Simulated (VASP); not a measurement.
# Cr (P6/mmm) in VASP: a series of runs

Cr is run at these levels: PBEsol; tasks: single point.

All numbers are computed with VASP 6.6.1; they aren't measurements. Logs are shortened: lines on timing, memory, paths and dates and some standing lists are left out, and cuts for length are marked.

## Step 1: The cell of the first run

It takes space group P6/mmm (No. 191, hexagonal). The conventional cell has a = 4.011 Å, b = 4.011 Å, c = 2.161 Å, α = 90.00°, β = 90.00°, γ = 120.00°. Cr (site symmetry 6/mmm) has 14 Cr at 2.16 to 2.56 Å within 2.9 Å. Cr (site symmetry -6m2) has 11 Cr at 2.16 to 2.56 Å within 2.9 Å.

This isn't the form of Cr at room conditions, which is bcc.

## Step 2: Single point, PBEsol, collinear spin, ferromagnetic start (10.04 Å³/atom)

INCAR reads:

```
SYSTEM = Cr
ALGO = Normal
EDIFF = 1E-6
ENCUT = 500
GGA = PS
GGA_COMPAT = .FALSE.
ISIF = 2
ISMEAR = -1
ISPIN = 2
LASPH = .TRUE.
LCHARG = .FALSE.
LMAXMIX = 4
LORBIT = 11
LREAL = .FALSE.
LWAVE = .FALSE.
MAGMOM = 1.5 1.5 1.5
NBANDS = 29
NELM = 200
PREC = Accurate
SIGMA = 0.05
```

KPOINTS reads:

```
k-points
0
G
  10 10 16
  0 0 0
```

POSCAR reads:

```
Cr
1.0
    4.0113095629      0.0000000000      0.0000000000
   -2.0056547814      3.4738959839      0.0000000000
    0.0000000000      0.0000000000      2.1610376226
Cr
3
Direct
    0.0000000000      0.0000000000      0.0000000000
    0.3333333333      0.6666666667      0.5000000000
    0.6666666667      0.3333333333      0.5000000000
```

Potentials or basis: VASP PAW PBE potentials, release 64 (Cr_pv).

Run with:

```console
$ cat potpaw_PBE.64/Cr_pv/POTCAR > POTCAR
$ mpirun -np 1 vasp_std > vasp.out
```

OUTCAR:

```text
SYSTEM = Cr
   EDIFF = 1E-6
   ENCUT = 500
   GGA = PS
   ISIF = 2
   ISMEAR = -1
   ISPIN = 2
   LASPH = .TRUE.
   LORBIT = 11
   LREAL = .FALSE.
   NELM = 200
   PREC = Accurate

 ion  position               nearest neighbor table
   1  0.000  0.000  0.000-   2 2.56   3 2.56   2 2.56   3 2.56   2 2.56   2 2.56   3 2.56   3 2.56
                             3 2.56   3 2.56   2 2.56   2 2.56
   2  0.333  0.667  0.500-   3 2.32   3 2.32   3 2.32   1 2.56   1 2.56   1 2.56   1 2.56   1 2.56
                             1 2.56   3 3.17   3 3.17   3 3.17   3 3.17   3 3.17   3 3.17
   3  0.667  0.333  0.500-   2 2.32   2 2.32   2 2.32   1 2.56   1 2.56   1 2.56   1 2.56   1 2.56
                             1 2.56   2 3.17   2 3.17   2 3.17   2 3.17   2 3.17   2 3.17

  LATTYP: Found a hexagonal cell.
 ALAT       =     4.0113095629
 C/A-ratio  =     0.5387361879

  Lattice vectors:

 A1 = (   4.0113095629,   0.0000000000,   0.0000000000)
 A2 = (  -2.0056547814,   3.4738959839,   0.0000000000)
 A3 = (   0.0000000000,   0.0000000000,   2.1610376226)

Analysis of symmetry for initial positions (statically):
=====================================================================
 Subroutine PRICEL returns:
 Original cell was already a primitive cell.

 Routine SETGRP: Setting up the symmetry group for a
 hexagonal supercell.

 Subroutine GETGRP returns: Found 24 space group operations
 (whereof 24 operations were pure point group operations)
 out of a pool of 24 trial point group operations.

The static configuration has the point symmetry D_6h.

Analysis of symmetry for dynamics (positions and initial velocities):
=====================================================================
 Subroutine PRICEL returns:
 Original cell was already a primitive cell.

 Routine SETGRP: Setting up the symmetry group for a
 hexagonal supercell.

 Subroutine GETGRP returns: Found 24 space group operations
 (whereof 24 operations were pure point group operations)
 out of a pool of 24 trial point group operations.

The dynamic configuration has the point symmetry D_6h.

Analysis of structural, dynamic, and magnetic symmetry:
=====================================================================
 Subroutine PRICEL returns:
 Original cell was already a primitive cell.

 Routine SETGRP: Setting up the symmetry group for a
 hexagonal supercell.

 Subroutine GETGRP returns: Found 24 space group operations
 (whereof 24 operations were pure point group operations)
 out of a pool of 24 trial point group operations.

The overall configuration has the point symmetry D_6h.

 Subroutine INISYM returns: Found 24 space group operations
 (whereof 24 operations are pure point group operations),
 and found     1 'primitive' translations

[... 121 lines left out ...]
   GGA     = PS    functional components
   LHFCALC =     F    Hartree Fock is set to
   AEXX    =    0.0000 exact exchange contribution
   IVDW    =     0    specifies the selected vdW correction
   LEPSILON=     F    determine dielectric tensor
   LRPA    =     F    only Hartree local field effects (RPA)
 spin polarized calculation
  energy-cutoff  :      500.00
  volume of cell :       30.11
 maximum number of plane-waves:       782
 NGX is ok and might be reduce to    30

 number of electron      35.9999996 magnetization       0.0036493

 Free energy of the ion-electron system (eV)
  ---------------------------------------------------
  ext. energy  EPLUGINS =         0.00000000
  ---------------------------------------------------
  free energy    TOTEN  =       -29.19860510 eV

  energy without entropy =      -29.16368772  energy(sigma->0) =      -29.18114641

 E-fermi :  12.8617     XC(G=0): -14.6442

 val. band max:       12.8605202633   @ k =   0.2000   0.0000   0.1250
 cond. band min:      12.8664454150   @ k =   0.0000   0.0000   0.3750
 fundamental gap:      0.0059251517
 Fermi energy:        12.8617198146

 spin component 1

 k-point     1 :       0.0000    0.0000    0.0000
  band No.  band energies     occupation
      1     -30.2832      1.00000
      2     -30.2832      1.00000
      3     -30.2071      1.00000
      4     -30.2071      1.00000
      5     -29.3387      1.00000
      6     -29.3387      1.00000
[... 757 lines left out ...]
     28      20.2559      0.00000
     29      20.4679      0.00000

 [... further k-points ...]

 spin component 2

 k-point     1 :       0.0000    0.0000    0.0000
  band No.  band energies     occupation
      1     -30.2808      1.00000
      2     -30.2808      1.00000
      3     -30.2074      1.00000
      4     -30.2074      1.00000
      5     -29.3371      1.00000
      6     -29.3371      1.00000
[... 757 lines left out ...]
     28      20.2380      0.00000
     29      20.4708      0.00000

 [... further k-points ...]
[... 5 lines left out ...]
  --------------------------------------------------------------------------------------
  -------------------------------------------------------------------------------------
  Total        7.7631777      7.7631777      8.6966607      0.0000000      0.0000000      0.0000000
  in kB      413.0330367    413.0330367    462.6981815      0.0000000      0.0000000      0.0000000
  external PRESSURE =     429.5880850 kB  Pullay stress =       0.0000000 kB

 VOLUME and BASIS-vectors are now :
 -----------------------------------------------------------------------------
  energy-cutoff  :      500.00
  volume of cell :       30.11
      direct lattice vectors                 reciprocal lattice vectors
     4.011309563  0.000000000  0.000000000     0.249295145  0.143930619  0.000000000
    -2.005654781  3.473895984  0.000000000     0.000000000  0.287861238  0.000000000
     0.000000000  0.000000000  2.161037623     0.000000000  0.000000000  0.462740671

 POSITION                                       TOTAL-FORCE (eV/Angst)
 -----------------------------------------------------------------------------------
      0.00000      0.00000      0.00000         0.000000      0.000000      0.000000
     -0.00000      2.31593      1.08052         0.000000      0.000000      0.000000
      2.00565      1.15797      1.08052        -0.000000      0.000000     -0.000000
 -----------------------------------------------------------------------------------
    total drift:                               -0.000000      0.000000      0.000000

  FREE ENERGIE OF THE ION-ELECTRON SYSTEM (eV)
  ---------------------------------------------------
  free  energy   TOTEN  =       -29.1986050955 eV

  energy  without entropy=      -29.1636877177  energy(sigma->0) =      -29.18114641

 total charge

# of ion       s       p       d       tot
------------------------------------------
    1        0.473   6.496   4.435  11.404
    2        0.484   6.467   4.525  11.476
    3        0.484   6.467   4.525  11.476
--------------------------------------------------
tot          1.441  19.429  13.485  34.355

 magnetization (x)

# of ion       s       p       d       tot
------------------------------------------
    1       -0.000  -0.000  -0.001  -0.001
    2        0.000   0.000   0.002   0.002
    3        0.000   0.000   0.002   0.002
--------------------------------------------------
tot          0.000   0.000   0.002   0.003
```

OSZICAR:

```text
N       E                     dE             d eps       ncg     rms          rms(c)
DAV:   1     0.409279314693E+03    0.40928E+03   -0.18674E+04 14624   0.152E+03
DAV:   2    -0.145544388229E+02   -0.42383E+03   -0.40653E+03 14661   0.462E+02
DAV:   3    -0.322057541934E+02   -0.17651E+02   -0.17332E+02 15841   0.114E+02
DAV:   4    -0.324563443861E+02   -0.25059E+00   -0.25006E+00 19320   0.127E+01
DAV:   5    -0.324604231163E+02   -0.40787E-02   -0.40487E-02 15599   0.166E+00    0.298E+01
DAV:   6    -0.292241661613E+02    0.32363E+01   -0.15285E+01 15566   0.375E+01    0.510E+00
DAV:   7    -0.293287415406E+02   -0.10458E+00   -0.97827E-01 16417   0.101E+01    0.529E+00
DAV:   8    -0.292567803495E+02    0.71961E-01   -0.88902E-01 16348   0.108E+01    0.326E+00
DAV:   9    -0.292116467521E+02    0.45134E-01   -0.12008E-01 16317   0.451E+00    0.104E+00
DAV:  10    -0.291983695090E+02    0.13277E-01   -0.17284E-02 17104   0.134E+00    0.335E-01
DAV:  11    -0.291985667507E+02   -0.19724E-03   -0.14636E-03 16617   0.325E-01    0.861E-02
DAV:  12    -0.291985986017E+02   -0.31851E-04   -0.19119E-04 17519   0.110E-01    0.465E-02
DAV:  13    -0.291986058552E+02   -0.72535E-05   -0.26657E-05 16409   0.421E-02    0.175E-02
DAV:  14    -0.291986050955E+02    0.75970E-06   -0.80833E-06 14758   0.227E-02
   1 F= -.29198605E+02 E0= -.29181146E+02  d E =-.349174E-01  mag=     0.0020
```

stdout:

```text
POSCAR found type information on POSCAR Cr
 POSCAR found :  1 types and       3 ions
 scaLAPACK will be used
 -----------------------------------------------------------------------------
|                                                                             |
|                                                                             |
|     You enforced a specific xc type in the INCAR file but a different       |
|     I HOPE YOU KNOW WHAT YOU ARE DOING!                                     |
|                                                                             |
 -----------------------------------------------------------------------------

 LDA part: xc-table for (Slater+PW92), standard interpolation
 POSCAR, INCAR and KPOINTS ok, starting setup
 FFT: planning ... GRIDC
 FFT: planning ... GRID_SOFT
 FFT: planning ... GRID
 WAVECAR not read
 entering main loop
```

Wall time 2.1 min (1 thread of Oxide Virtual Turin-like, shared host); peak memory 0.22 GiB.

Results:

| Property | Result |
| --- | --- |
| Free energy | -29.1986 eV |
| Pressure | 43.0 GPa |
| Band gap on the k mesh | zero (filled and empty bands overlap) |
| Net moment | 0.00 μB per cell |
| Valence electrons inside the program's atomic spheres | Cr 11.40, 11.48 (each value once) |

Caveat: the cell stands under pressure; the moments typed at the start vanished in this run; the PAW data sets were made with another functional, which shifts forces and pressure a little.

## Step 3: Single point, PBEsol, collinear spin, ferromagnetic start (10.49 Å³/atom)

This run uses another cell than the first one, of 10.49 Å³/atom.

INCAR reads:

```
SYSTEM = Cr
  PREC = Accurate
  ENCUT = 500
  EDIFF = 1E-6
  ISMEAR = -1
  SIGMA = 0.05
  LREAL = .False.
  LASPH = .True.
  NELM = 200
  ALGO = Normal
  ISIF = 2
  LWAVE = .False.
  LCHARG = .False.
  ISPIN = 2
  MAGMOM = 1.5 1.5 1.5
  LORBIT = 11
  LMAXMIX = 4
  GGA = PS
  NBANDS = 29
  GGA_COMPAT = .False.
```

KPOINTS reads:

```
regular mesh
0
Gamma
  10 10 16
  0 0 0
```

POSCAR reads:

```
Cr
1.0
    4.0711886828      0.0000000000      0.0000000000
   -2.0355943414      3.5257528229      0.0000000000
    0.0000000000      0.0000000000      2.1932966714
Cr
3
Direct
    0.0000000000      0.0000000000      0.0000000000
    0.3333333333      0.6666666667      0.5000000000
    0.6666666667      0.3333333333      0.5000000000
```

Potentials or basis: VASP PAW PBE potentials, release 64 (Cr_pv).

Run with:

```console
$ cat potpaw_PBE.64/Cr_pv/POTCAR > POTCAR
$ mpirun -np 1 vasp_std > vasp.out
```

It took 3 min on 1 thread of Oxide Virtual Turin-like, shared host; peak memory 0.22 GiB.

The run converged. Its results:

```yaml
Free_energy: -29.4907 eV
Pressure: 25.5 GPa
Band_gap_on_the_k_mesh: zero (filled and empty bands overlap)
Net_moment: 0.00 μB per cell
Valence_electrons_inside_the_program's_atomic_spheres: Cr 11.29, 11.36 (each value once)
```

Stress tensor (GPa, compression positive):
```
24.33  0.00  0.00
 0.00 24.33  0.00
 0.00  0.00 27.80
```

Levels at points of the mesh, in eV from the Fermi level:
Spin up:
| k point | band 14 | band 15 | band 16 | band 17 | band 18 | band 19 | band 20 | band 21 | band 22 | band 23 |
| --- | --- | --- | --- | --- | --- | --- | --- | --- | --- | --- |
| (0.00, 0.00, 0.00) | -2.41 | -2.34 | -2.34 | -2.13 | -0.43 | -0.43 | 1.53 | 1.53 | 1.60 | 1.60 |
| (0.50, 0.00, 0.00) | -2.81 | -2.36 | -2.09 | -1.97 | 0.67 | 0.87 | 1.59 | 1.70 | 1.76 | 2.05 |
| (0.00, 0.00, 0.50) | -2.58 | -1.66 | -1.14 | -1.14 | 0.11 | 0.11 | 1.81 | 1.81 | 2.29 | 2.29 |
| (0.50, 0.00, 0.50) | -2.26 | -1.66 | -1.58 | -0.19 | -0.14 | 1.02 | 1.23 | 1.78 | 1.82 | 2.98 |
Spin down:
```tsv
k point	band 14	band 15	band 16	band 17	band 18	band 19	band 20	band 21	band 22	band 23
(0.00, 0.00, 0.00)	-2.41	-2.34	-2.34	-2.13	-0.43	-0.43	1.54	1.54	1.60	1.60
(0.50, 0.00, 0.00)	-2.81	-2.36	-2.09	-1.97	0.67	0.87	1.59	1.70	1.77	2.05
(0.00, 0.00, 0.50)	-2.58	-1.66	-1.14	-1.14	0.11	0.11	1.81	1.81	2.29	2.29
(0.50, 0.00, 0.50)	-2.26	-1.66	-1.58	-0.19	-0.15	1.02	1.23	1.78	1.82	2.98
```

Caveat: the cell stands under pressure; the moments typed at the start vanished in this run; the PAW data sets were made with another functional, which shifts forces and pressure a little.
